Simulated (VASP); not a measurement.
**Ga2Mo: single point with PBE**

The system is Ga2Mo.

```
Ga Mo
1.0
     0.00000    3.56208    3.56208
     3.56208    0.00000    3.56208
     3.56208    3.56208    0.00000
Ga Mo
4 2
Direct
  0.62500 0.62500 0.62500
  0.12500 0.62500 0.62500
  0.62500 0.62500 0.12500
  0.62500 0.12500 0.62500
  0.00000 0.00000 0.00000
  0.25000 0.25000 0.25000
```

```json
{
  "Program": "VASP 6.6.1",
  "Task": "single point",
  "Functional": "PBE",
  "Potentials or basis": "VASP PAW PBE potentials, release 64 (Ga_d, Mo_sv)",
  "Cutoff": "520 eV",
  "k mesh": "4 × 4 × 4",
  "Occupations": "gaussian, width 0.1 eV",
  "Spin": "no spin polarisation"
}
```

| Item | Value |
| --- | --- |
| Pressure | 0.4 GPa |
| Band gap on the k mesh | zero (bands 40 and 41 overlap by 0.87 eV) |

Levels at points of the mesh, in eV from the Fermi level:
```
           k point  band 37  band 38  band 39  band 40  band 41  band 42  band 43  band 44
(0.00, 0.00, 0.00)    -4.22    -4.22     0.43     0.43     0.43     0.52     0.62     0.62
(0.50, 0.00, 0.00)    -2.34    -2.25    -0.15    -0.15     0.48     1.02     1.02     1.39
(0.50, 0.50, 0.00)    -1.91    -1.91    -0.80    -0.80    -0.45    -0.45     0.92     0.92
```

It took 33 s on 1 thread of Intel(R) Xeon(R) 6975P-C (Granite Rapids) (shared host), peak memory 0.24 GiB.

Caveat: the k points lie up to 0.38 Å⁻¹ apart, too coarse for converged energies and pressures of a metal.
